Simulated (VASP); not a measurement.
The system is SnF3.

```
Sn F
1.0
     0.01340    4.01229   -0.00248
     4.00158    0.01340   -0.00829
     2.01560    2.01527   -3.94401
Sn F
1 3
Cartesian
  5.8276 2.0703 -3.8343
  1.9932 1.8856 -2.0909
  3.9952 4.3063 -1.9014
  1.9566 0.0814 -0.1180
```

Base run:

| Item | Value |
| --- | --- |
| Program | VASP 6.6.1 |
| Functional | PBE |
| Dispersion | D4 |
| Potentials or basis | VASP PAW PBE potentials, release 64 (Sn_d, F) |
| Cutoff | 520 eV |
| k mesh | 5 × 5 × 5 |
| Occupations | fermi-dirac, width 0.0647 eV |
| Spin | no spin polarisation |

Its results: band gap on the k mesh zero (an odd number of electrons rules out a gap without spin polarisation); pressure 19.0 GPa; largest force 6.875 eV/Å.

Question: The run is repeated on the same cell with these changes: dispersion from D4 to none. What comes out?

Answer: Band gap on the k mesh zero (an odd number of electrons rules out a gap without spin polarisation); pressure 20.5 GPa; largest force 6.870 eV/Å.

Dispersion adds attraction, which lowers the pressure at fixed volume and, as a term added to the energy, leaves the levels alone.

Caveats: spin-orbit coupling is left out, which moves the levels of the heavy elements; an odd number of electrons without spin polarisation forces a metal; a magnetic or distorted state may lie lower; the stress differs along the axes, from 1 to 31 GPa (at least some runs); the stress differs along the axes, from 2 to 32 GPa (at least some runs).

Wall-clock times with 4 atoms in the input: PBE single point, 70 s; PBE+D4 single point, 74 s. They ran on one MPI rank of Intel Xeon 8481C. Launch command: `mpirun -np 1 vasp_std > vasp.out`. Each time covers all that its run computed. The hosts were shared, so the times are rough.
